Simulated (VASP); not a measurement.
# Sn (Fd-3m) in VASP: a series of runs

Sn is run at these levels: r2SCAN; tasks: single point.

Everything below comes from runs of VASP 6.6.1. Logs are shortened: lines on timing, memory, paths and dates and some standing lists are left out, and cuts for length are marked.

### 1 The cell of the first run

Symmetry: Fd-3m, No. 227, cubic system. The conventional cell has a = 6.568 Å, b = 6.568 Å, c = 6.568 Å, α = 90.00°, β = 90.00°, γ = 90.00°. Within 3.7 Å of Sn (site symmetry -43m) lie 4 Sn at 2.84 Å.

This isn't the form of Sn at room conditions, which is tetragonal (white tin).

### 2 Single point, r2SCAN

POSCAR

```
Sn
1.0
    0.0000000000      3.2840539893      3.2840539893
    3.2840539893      0.0000000000      3.2840539893
    3.2840539893      3.2840539893      0.0000000000
Sn
2
Direct
    0.5000000000      0.5000000000      0.5000000000
    0.7500000000      0.7500000000      0.7500000000
```

INCAR.step1

```
PREC = Accurate
ENCUT = 520
ISMEAR = 0
SIGMA = 0.03
LREAL = False
LASPH = True
NELM = 60
NBANDS = 21
GGA = PE
ALGO = Normal
EDIFF = 1E-4
LWAVE = True
LCHARG = False
```

INCAR.step2

```
PREC = Accurate
ENCUT = 520
EDIFF = 1E-6
ISMEAR = 0
SIGMA = 0.03
LREAL = False
LASPH = True
NELM = 60
ALGO = Normal
ISIF = 2
LWAVE = False
LCHARG = False
METAGGA = R2SCAN
LMIXTAU = True
NBANDS = 21
ISTART = 1
```

KPOINTS

```
Automatic mesh
0
Gamma
  8 8 8
```

Potentials or basis: VASP PAW PBE potentials, release 64 (Sn_d).

The run is started by

```bash
> cat potpaw_PBE.64/Sn_d/POTCAR > POTCAR
> cp INCAR.step1 INCAR
> mpirun -np 1 vasp_std > vasp.out
> cp INCAR.step2 INCAR
> mpirun -np 1 vasp_std > vasp.out
```

OUTCAR:

```text
PREC = Accurate
   ENCUT = 520
   EDIFF = 1E-6
   ISMEAR = 0
   LREAL = False
   LASPH = True
   NELM = 60
   ISIF = 2
   METAGGA = R2SCAN
   ISTART = 1

 ion  position               nearest neighbor table
   1  0.500  0.500  0.500-   2 2.84   2 2.84   2 2.84   2 2.84
   2  0.750  0.750  0.750-   1 2.84   1 2.84   1 2.84   1 2.84

  LATTYP: Found a face centered cubic cell.
 ALAT       =     6.5681079786

  Lattice vectors:

 A1 = (   0.0000000000,   3.2840539893,   3.2840539893)
 A2 = (   3.2840539893,   0.0000000000,   3.2840539893)
 A3 = (   3.2840539893,   3.2840539893,   0.0000000000)

Analysis of symmetry for initial positions (statically):
=====================================================================
 Subroutine PRICEL returns:
 Original cell was already a primitive cell.

 Routine SETGRP: Setting up the symmetry group for a
 face centered cubic supercell.

 Subroutine GETGRP returns: Found 48 space group operations
 (whereof 24 operations were pure point group operations)
 out of a pool of 48 trial point group operations.

The static configuration has the point symmetry T_d .
 The point group associated with its full space group is O_h .

Analysis of symmetry for dynamics (positions and initial velocities):
=====================================================================
 Subroutine PRICEL returns:
 Original cell was already a primitive cell.

 Routine SETGRP: Setting up the symmetry group for a
 face centered cubic supercell.

 Subroutine GETGRP returns: Found 48 space group operations
 (whereof 24 operations were pure point group operations)
 out of a pool of 48 trial point group operations.

The dynamic configuration has the point symmetry T_d .
 The point group associated with its full space group is O_h .

 Subroutine INISYM returns: Found 48 space group operations
 (whereof 24 operations are pure point group operations),
 and found     1 'primitive' translations

----------------------------------------------------------------------------------------

                                     Primitive cell

  volume of cell :      70.8371

  direct lattice vectors                    reciprocal lattice vectors
     0.000000000  3.284053989  3.284053989    -0.152250847  0.152250847  0.152250847
     3.284053989  0.000000000  3.284053989     0.152250847 -0.152250847  0.152250847
     3.284053989  3.284053989  0.000000000     0.152250847  0.152250847 -0.152250847

  length of vectors
     4.644353691  4.644353691  4.644353691     0.263706202  0.263706202  0.263706202

  position of ions in fractional coordinates (direct lattice)
     0.500000000  0.500000000  0.500000000
     0.750000000  0.750000000  0.750000000

  ion indices of the primitive-cell ions
   primitive index   ion index
                 1           1
                 2           2

----------------------------------------------------------------------------------------

 KPOINTS: Automatic mesh

Automatic generation of k-mesh.
 Grid dimensions read from file:
 generate k-points for:    8    8    8

 Generating k-lattice:

  Cartesian coordinates                     Fractional coordinates (reciprocal lattice)
    -0.019031356  0.019031356  0.019031356     0.125000000  0.000000000  0.000000000
     0.019031356 -0.019031356  0.019031356     0.000000000  0.125000000  0.000000000
     0.019031356  0.019031356 -0.019031356     0.000000000  0.000000000  0.125000000

  Length of vectors
     0.032963275  0.032963275  0.032963275

  Shift w.r.t. Gamma in fractional coordinates (k-lattice)
     0.000000000  0.000000000  0.000000000

 Subroutine IBZKPT returns following result:
 ===========================================

 Found     29 irreducible k-points:

 Following reciprocal coordinates:
            Coordinates               Weight
  0.000000  0.000000  0.000000      1.000000
  0.125000  0.000000  0.000000      8.000000
  0.250000  0.000000  0.000000      8.000000
  0.375000  0.000000  0.000000      8.000000
  0.500000  0.000000  0.000000      4.000000
  0.125000  0.125000  0.000000      6.000000
[... 16 lines left out ...]
  0.500000  0.250000  0.125000     48.000000
 -0.375000  0.250000  0.125000     24.000000
 [... further k-points ...]
   k-points           NKPTS =     29   k-points in BZ     NKDIM =     29   number of bands    NBANDS=     21
   number of dos      NEDOS =    301   number of ions     NIONS =      2
   total plane-waves  NPLWV =  46656
   dimension x,y,z NGX =    36 NGY =   36 NGZ =   36
   dimension x,y,z NGXF=    72 NGYF=   72 NGZF=   72
   ions per type =               2
   NGX,Y,Z   is equivalent  to a cutoff of  12.89, 12.89, 12.89 a.u.
   NGXF,Y,Z  is equivalent  to a cutoff of  25.77, 25.77, 25.77 a.u.
 SYSTEM =  unknown system
   PREC   = accura    normal or accurate (medium, high low for compatibility)
   ISTART =      1    job   : 0-new  1-cont  2-samecut
   ICHARG =      0    charge: 1-file 2-atom 10-const
   ISPIN  =      1    spin polarized calculation?
   LNONCOLLINEAR =      F non collinear calculations
   LSORBIT =      F    spin-orbit coupling
   LASPH  =      T    aspherical Exc in radial PAW
   ENCUT  =  520.0 eV  38.22 Ry    6.18 a.u.   8.64  8.64  8.64*2*pi/ulx,y,z
   NELM   =     60;   NELMIN=  2; NELMDL=  0     # of ELM steps
   EDIFF  = 0.1E-05   stopping-criterion for ELM
   LREAL  =      F    real-space projection
   EDIFFG = 0.1E-04   stopping-criterion for IOM
   NSW    =      0    number of steps for IOM
   IBRION =     -1    ionic relax: 0-MD 1-quasi-New 2-CG
   NFREE  =      0    steps in history (QN), initial steepest desc. (CG)
   ISIF   =      2    stress and relaxation
   ISYM   =      2    0-nonsym 1-usesym 2-fastsym
   POTIM  = 0.5000    time-step for ionic-motion
   TEBEG  =    0.0;   TEEND  =   0.0 temperature during run
   PSTRESS=    0.0 pullay stress
   NELECT =      28.0000    total number of electrons
   NUPDOWN=      -1.0000    fix difference up-down
   EMIN   =  10.00;   EMAX   =-10.00  energy-range for DOS
   EFERMI =   0.00;   METHOD = LEGACY
   ISMEAR =     0;   SIGMA  =   0.03  broadening in eV -4-tet -1-fermi 0-gaus
   EFERMI_NEDOS =   21; number of points for ismear=-14 and -15
   IALGO  =     38    algorithm
   IMIX   =      4    mixing-type and parameters
     AMIX     =   0.40;   BMIX     =  1.00
     AMIX_MAG =   1.60;   BMIX_MAG =  1.00
  volume/ion in A,a.u.               =      35.42       239.02
  Fermi-wavevector in a.u.,A,eV,Ry     =   1.201454  2.270419 19.639904  1.443492
  Thomas-Fermi vector in A             =   2.337263
   LORBIT       =      0    0 simple, 1 ext, 2 COOP (PROOUT), +10 PAW based schemes
   METAGGA = R2SCAN    functional components
   LHFCALC =     F    Hartree Fock is set to
   AEXX    =    0.0000 exact exchange contribution
   IVDW    =     0    specifies the selected vdW correction
   LEPSILON=     F    determine dielectric tensor
   LRPA    =     F    only Hartree local field effects (RPA)
 non-spin polarized calculation
 Gauss-broadening in eV      SIGMA  =   0.03
  energy-cutoff  :      520.00
  volume of cell :       70.84
 maximum number of plane-waves:      1924
   NGX = 17   NGY = 17   NGZ = 17

 number of electron      27.9999984 magnetization

 Free energy of the ion-electron system (eV)
  ---------------------------------------------------
  ext. energy  EPLUGINS =         0.00000000
  ---------------------------------------------------
  free energy    TOTEN  =       -49.48784737 eV

  energy without entropy =      -49.48774683  energy(sigma->0) =      -49.48779710

 E-fermi :   5.2156     XC(G=0):  -9.4208

 val. band max:        5.2072654848   @ k =   0.0000   0.0000   0.0000
 cond. band min:       5.2650244247   @ k =   0.5000   0.0000   0.0000
 fundamental gap:      0.0577589400
 Fermi energy:         5.2156313722

 k-point     1 :       0.0000    0.0000    0.0000
  band No.  band energies     occupation
      1     -17.1311      2.00000
      2     -17.1311      2.00000
      3     -17.1311      2.00000
      4     -17.0695      2.00000
      5     -17.0695      2.00000
      6     -16.7750      2.00000
[... 13 lines left out ...]
     20      13.3788      0.00000
     21      13.3788      0.00000

 k-point     2 :       0.1250    0.0000    0.0000
  band No.  band energies     occupation
      1     -17.1413      2.00000
      2     -17.1413      2.00000
      3     -17.1275      2.00000
      4     -17.0549      2.00000
      5     -17.0549      2.00000
      6     -16.7931      2.00000
[... 13 lines left out ...]
     20      12.5723      0.00000
     21      12.5723      0.00000

 k-point     3 :       0.2500    0.0000    0.0000
  band No.  band energies     occupation
      1     -17.1557      2.00000
      2     -17.1557      2.00000
      3     -17.1186      2.00000
      4     -17.0312      2.00000
      5     -17.0312      2.00000
      6     -16.8131      2.00000
[... 13 lines left out ...]
     20      12.3561      0.00000
     21      12.3561      0.00000

 k-point     4 :       0.3750    0.0000    0.0000
  band No.  band energies     occupation
      1     -17.1639      2.00000
      2     -17.1639      2.00000
      3     -17.1093      2.00000
      4     -17.0154      2.00000
      5     -17.0154      2.00000
      6     -16.8241      2.00000
[... 13 lines left out ...]
     20      13.1962      0.00000
     21      13.1962      0.00000

 k-point     5 :       0.5000    0.0000    0.0000
  band No.  band energies     occupation
      1     -17.1663      2.00000
      2     -17.1663      2.00000
      3     -17.1053      2.00000
      4     -17.0107      2.00000
      5     -17.0107      2.00000
      6     -16.8269      2.00000
[... 13 lines left out ...]
     20      14.3361      0.00000
     21      14.3908      0.00000
[... 382 lines left out ...]
     20      14.7711      0.00000
     21      15.9388      0.00000

 k-point    22 :       0.3750    0.2500    0.1250
  band No.  band energies     occupation
      1     -17.1697      2.00000
      2     -17.1686      2.00000
      3     -17.1050      2.00000
      4     -17.0199      2.00000
      5     -16.9830      2.00000
      6     -16.8834      2.00000
[... 13 lines left out ...]
     20      13.5135      0.00000
     21      13.8294      0.00000

 k-point    23 :       0.5000    0.2500    0.1250
  band No.  band energies     occupation
      1     -17.1878      2.00000
      2     -17.1766      2.00000
      3     -17.0745      2.00000
      4     -16.9987      2.00000
      5     -16.9647      2.00000
      6     -16.8966      2.00000
[... 13 lines left out ...]
     20      13.2660      0.00000
     21      14.5924      0.00000

 k-point    24 :      -0.3750    0.2500    0.1250
  band No.  band energies     occupation
      1     -17.1951      2.00000
      2     -17.1790      2.00000
      3     -17.0602      2.00000
      4     -16.9833      2.00000
      5     -16.9662      2.00000
      6     -16.8910      2.00000
[... 13 lines left out ...]
     20      14.1314      0.00000
     21      14.5988      0.00000

 [... further k-points ...]
[... 5 lines left out ...]
  --------------------------------------------------------------------------------------
  -------------------------------------------------------------------------------------
  Total       -0.0315419     -0.0315419     -0.0315419     -0.0000000      0.0000000     -0.0000000
  in kB       -0.7134066     -0.7134066     -0.7134066     -0.0000000      0.0000000     -0.0000000
  external PRESSURE =      -0.7134066 kB  Pullay stress =       0.0000000 kB

 VOLUME and BASIS-vectors are now :
 -----------------------------------------------------------------------------
  energy-cutoff  :      520.00
  volume of cell :       70.84
      direct lattice vectors                 reciprocal lattice vectors
     0.000000000  3.284053989  3.284053989    -0.152250847  0.152250847  0.152250847
     3.284053989  0.000000000  3.284053989     0.152250847 -0.152250847  0.152250847
     3.284053989  3.284053989  0.000000000     0.152250847  0.152250847 -0.152250847

 POSITION                                       TOTAL-FORCE (eV/Angst)
 -----------------------------------------------------------------------------------
      3.28405      3.28405      3.28405        -0.000000     -0.000000     -0.000000
      4.92608      4.92608      4.92608         0.000000      0.000000      0.000000
 -----------------------------------------------------------------------------------
    total drift:                                0.000000      0.000000      0.000000

  FREE ENERGIE OF THE ION-ELECTRON SYSTEM (eV)
  ---------------------------------------------------
  free  energy   TOTEN  =       -49.4878473739 eV

  energy  without entropy=      -49.4877468341  energy(sigma->0) =      -49.48779710
```

Run time: 99 s. Hardware: 1 thread of Intel Xeon 8481C, shared host; peak memory 0.22 GiB.

What came out:

- Free energy: -49.4878 eV
- Pressure: -0.1 GPa
- Band gap on the k mesh: zero (filled and empty bands touch)

Caveat: the PAW data sets were made with another functional, which shifts forces and pressure a little; spin-orbit coupling is left out, which moves the levels of the heavy elements.

[end of part 1 of 2]

The gap in the log of VASP goes by the Fermi energy; the results here count the filled bands.